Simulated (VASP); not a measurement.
A run of VASP 6.6.1:

File INCAR:

```
SYSTEM = PtSe2
ALGO = Normal
DIPOL = 0.5 0.5 0.500
EDIFF = 1E-6
ENCUT = 400
GGA = PE
GGA_COMPAT = .False.
IDIPOL = 3
ISIF = 2
ISMEAR = 0
IVDW = 12
LASPH = .True.
LCHARG = .False.
LDIPOL = .True.
LREAL = .False.
LWAVE = .False.
NBANDS = 18
NELM = 120
NELMDL = -8
PREC = Accurate
SIGMA = 0.02
```

Contents of KPOINTS:

```
k-points
0
Gamma
  9 9 1
  0 0 0
```

Contents of POSCAR:

```
PtSe2
1.0
    3.8910000000      0.0000000000      0.0000000000
   -1.9455000000      3.3697048461      0.0000000000
    0.0000000000      0.0000000000     32.0000000000
Pt Se
1 2
Direct
    0.0000000000      0.0000000000      0.5000000000
    0.3333333333      0.6666666667      0.5414062500
    0.6666666667      0.3333333333      0.4585937500
```

Potentials or basis: VASP PAW PBE potentials, release 64 (Pt, Se).

Run with:

```bash
$ cat potpaw_PBE.64/Pt/POTCAR potpaw_PBE.64/Se/POTCAR > POTCAR
$ mpirun -np 1 vasp_std > vasp.out
```

Hardware: 1 thread of Intel Xeon 8481C, with other jobs on the host.

Problem. Estimate the wall time of this run.

Solution. Wall time 120 s on 1 thread of Intel Xeon 8481C (shared host), peak memory 0.43 GiB. Counts: scf iterations 24, k points 12.
